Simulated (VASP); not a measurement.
A run of VASP 6.6.1 is set up as follows.

Contents of POSCAR:

```
Nb
1.0
    2.7289125946      0.0000000000      0.0000000000
    0.0000000000      2.7289125946      0.0000000000
    0.0000000000      0.0000000000      2.7289125946
Nb
1
Direct
    0.0000000000      0.0000000000      0.0000000000
```

File INCAR.step1:

```
ALGO = Normal
EDIFF = 1E-4
ENCUT = 520
GGA = PE
ISMEAR = 0
LASPH = T
LCHARG = F
LREAL = F
LWAVE = T
NBANDS = 12
NELM = 60
PREC = Accurate
SIGMA = 0.1
```

The input INCAR.step2:

```
ALGO = Normal
EDIFF = 1E-7
ENCUT = 520
ISIF = 2
ISMEAR = 0
ISTART = 1
LASPH = T
LCHARG = F
LMIXTAU = T
LREAL = F
LWAVE = F
METAGGA = R2SCAN
NBANDS = 12
NELM = 60
PREC = Accurate
SIGMA = 0.1
```

File KPOINTS:

```
k-points
0
Gamma
  6 6 6
```

Potentials or basis: VASP PAW PBE potentials, release 64 (Nb_sv).

Launch:

```console
$ cat potpaw_PBE.64/Nb_sv/POTCAR > POTCAR
$ cp INCAR.step1 INCAR
$ mpirun -np 1 vasp_std > vasp.out
$ cp INCAR.step2 INCAR
$ mpirun -np 1 vasp_std > vasp.out
```

(1) Estimate the band gap on the k mesh.

(2) What does it give for the pressure?

## Answers

(1) zero (an odd number of electrons rules out a gap without spin polarisation).

(2) -0.2 GPa.

Caveat: the k points lie up to 0.38 Å⁻¹ apart, too coarse for converged energies and pressures of a metal; the PAW data sets were made with another functional, which shifts forces and pressure a little.

Time and hardware: the r2SCAN single point behind this took 9.5 s of wall time on one MPI rank of AMD EPYC 9R45 (Zen 5). The host was shared, so the time is rough.
